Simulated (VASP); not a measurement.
Input of a VASP 6.6.1 run:

POSCAR

```
Ge
1.0
    1.3686277522     -2.5474293491      0.0000000000
    1.3686277522      2.5474293491      0.0000000000
    0.0000000000      0.0000000000      2.6431496057
Ge
1
Direct
    0.5000000000      0.5000000000      0.0000000000
```

Contents of INCAR.step1:

```
PREC     = Accurate       # precision mode
ENCUT    = 500            # plane-wave cutoff, eV
EDIFF    = 1E-5           # SCF threshold, eV
ISMEAR   = -1             # smearing method
SIGMA    = 0.05           # smearing width, eV
LREAL    = False          # projectors in reciprocal space
LASPH    = True           # aspherical terms in the spheres
NELM     = 120            # most SCF steps
ALGO     = Normal         # electronic algorithm
ISIF     = 2              # what is computed and relaxed
LWAVE    = True           # write WAVECAR
NBANDS   = 13             # bands
GGA      = PE             # functional
GGA_COMPAT= False        
KPAR     = 8
```

File INCAR.step2:

```
PREC     = Accurate       # precision mode
ENCUT    = 500            # plane-wave cutoff, eV
EDIFF    = 1E-6           # SCF threshold, eV
ISMEAR   = -1             # smearing method
SIGMA    = 0.05           # smearing width, eV
LREAL    = False          # projectors in reciprocal space
LASPH    = True           # aspherical terms in the spheres
NELM     = 120            # most SCF steps
ALGO     = Normal         # electronic algorithm
ISIF     = 2              # what is computed and relaxed
LWAVE    = False          # write WAVECAR
LCHARG   = True           # write CHGCAR
GGA      = PE             # functional
LHFCALC  = True           # exact exchange
AEXX     = 0.25           # exact-exchange fraction
PRECFOCK = Normal       
LVHAR    = True         
NBANDS   = 13             # bands
ISTART   = 1            
GGA_COMPAT= False        
KPAR     = 8
```

The input KPOINTS:

```
regular mesh
0
Gamma
  6 6 6
```

Potentials or basis: VASP PAW PBE potentials, release 64 (Ge_d).

Launch:

```console
$ cat potpaw_PBE.64/Ge_d/POTCAR > POTCAR
$ cp INCAR.step1 INCAR
$ mpirun -np 8 vasp_std > vasp.out
$ cp INCAR.step2 INCAR
$ mpirun -np 8 vasp_std > vasp.out
```

Task: Estimate the pressure.

Result: 1.6 GPa.

Task: Predict the band gap on the k mesh.

Result: Zero (bands 7 and 8 overlap by 12.46 eV).

Stress tensor (GPa, compression positive):
```
 0.90  0.00  0.00
 0.00 -5.49  0.00
 0.00  0.00  9.54
```

Caveat: the k points lie up to 0.43 Å⁻¹ apart, too coarse for converged energies and pressures of a metal; the PAW data sets were made with another functional, which shifts forces and pressure a little.

Time and hardware: the PBE0 single point behind this took 5.8 min of wall time on 8 MPI ranks of AMD EPYC 7R43 (Zen 3). The host was shared, so the time is rough.
